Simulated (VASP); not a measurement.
Write the native input for VASP 6.6.1 that does the following.

- Task: single point
- Functional: PBE
- Dispersion: D3(BJ)
- Potentials or basis: VASP PAW PBE potentials, release 64 (Al, N)
- Cutoff: 520 eV
- k mesh: 9 × 9 × 1
- Occupations: gaussian, width 0.02 eV
- Spin: no spin polarisation
- Dipole correction: yes
- Further INCAR settings: ALGO = Normal; EDIFF = 1e-06; NBANDS = 11; NELMDL = -8

The structure of AlN lies in POSCAR:

```
AlN
1.0
    3.1770000000      0.0000000000      0.0000000000
   -1.5885000000      2.7513627078      0.0000000000
    0.0000000000      0.0000000000     28.0000000000
Al N
1 1
Direct
    0.3333333333      0.6666666667      0.5051071429
    0.6666666667      0.3333333333      0.4948928571
```

One way to write it, as run:

INCAR

```
SYSTEM = AlN
PREC     = Accurate       ! precision mode
ENCUT    = 520            ! plane-wave cutoff, eV
EDIFF    = 1E-6           ! SCF threshold, eV
ISMEAR   = 0              ! smearing method
SIGMA    = 0.02           ! smearing width, eV
LREAL    = .FALSE.        ! projectors in reciprocal space
LASPH    = .TRUE.         ! aspherical terms in the spheres
NELM     = 120            ! most SCF steps
ALGO     = Normal         ! electronic algorithm
ISIF     = 2              ! what is computed and relaxed
LWAVE    = .FALSE.        ! write WAVECAR
LCHARG   = .FALSE.        ! write CHGCAR
LDIPOL   = .TRUE.       
IDIPOL   = 3            
DIPOL    = 0.5 0.5 0.500
GGA      = PE             ! functional
IVDW     = 12             ! dispersion correction
NBANDS   = 11             ! bands
GGA_COMPAT= .FALSE.      
NELMDL   = -8
```

KPOINTS

```
Automatic mesh
0
G
  9 9 1
  0 0 0
```

Potentials or basis: VASP PAW PBE potentials, release 64 (Al, N).

Command:

```bash
$ cat potpaw_PBE.64/Al/POTCAR potpaw_PBE.64/N/POTCAR > POTCAR
$ mpirun -np 1 vasp_std > vasp.out
```

Results of the run:

* Largest force: 1.735 eV/Å
* Band gap on the k mesh: 2.29 eV (least direct gap 2.86 eV)
* Dispersion energy per atom: -0.089 eV

Wall time 84 s on 1 thread of Intel(R) Xeon(R) Processor (Emerald Rapids), on a shared host, peak memory 0.34 GiB.
